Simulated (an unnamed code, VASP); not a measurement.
# Two plane-wave programs on Hf

```
Hf
1.0
     3.20476    0.00000    0.00000
    -1.60238    2.77541    0.00000
     0.00000    0.00000   22.60137
Hf
4
Direct
  0.33333 0.66667 0.33184
  0.66667 0.33333 0.44395
  0.33333 0.66667 0.55605
  0.66667 0.33333 0.66816
```

Alike in both runs: task single point; functional PBE; k mesh 12 × 12 × 1; occupations gaussian, width 0.5 eV; no spin polarisation.

|  | VASP | unnamed code |
| --- | --- | --- |
| version | VASP 6.6.1 | unnamed code |
| potentials or method | VASP PAW PBE potentials, release 64 (Hf_pv) | scalar-relativistic, plane waves, PAW |
| plane-wave cutoff (eV) | 520 | 420 |
| valence electrons in the cell | 40 | 104 |

```csv
,VASP,unnamed code,unnamed code less VASP
gap on the k mesh at the Fermi level (eV),none,none,-
rms of the force components (eV/Å),0.346,0.336,-0.0106
"work function, face that differs most (eV)",4.32,4.32,+0.001
```

Atom by atom the forces differ by 0.014 eV/Å (rms over components). A gap of «none» marks a metal or a gap that the smearing closes. With one functional, cell and mesh, what is left measures potentials, basis and numerics. VASP's potentials hold 40 valence electrons a cell and the unnamed code's 104, so a difference there can come from the potentials and not from the codes.

Spin-orbit coupling is off throughout.

Cost of the runs:

|  | VASP | unnamed code |
| --- | --- | --- |
| wall time | not given | 11 s |
| run on | 1 core | 2 threads |
| processor | AMD EPYC 9R45 (Zen 5) | Arm Neoverse V1 |
| launch command | `mpirun -np 1 vasp_std > vasp.out` | `dft run input.yaml --threads 2 --pin off --max-ram 5632MiB --backend cpu --events-out ev --progress --plain --runs-dir out` |

Each time is that of a single run on a host shared with other jobs, which can slow it. A time includes anything else that the run computed. The unnamed code was a development build. These times show the scale of the cost.
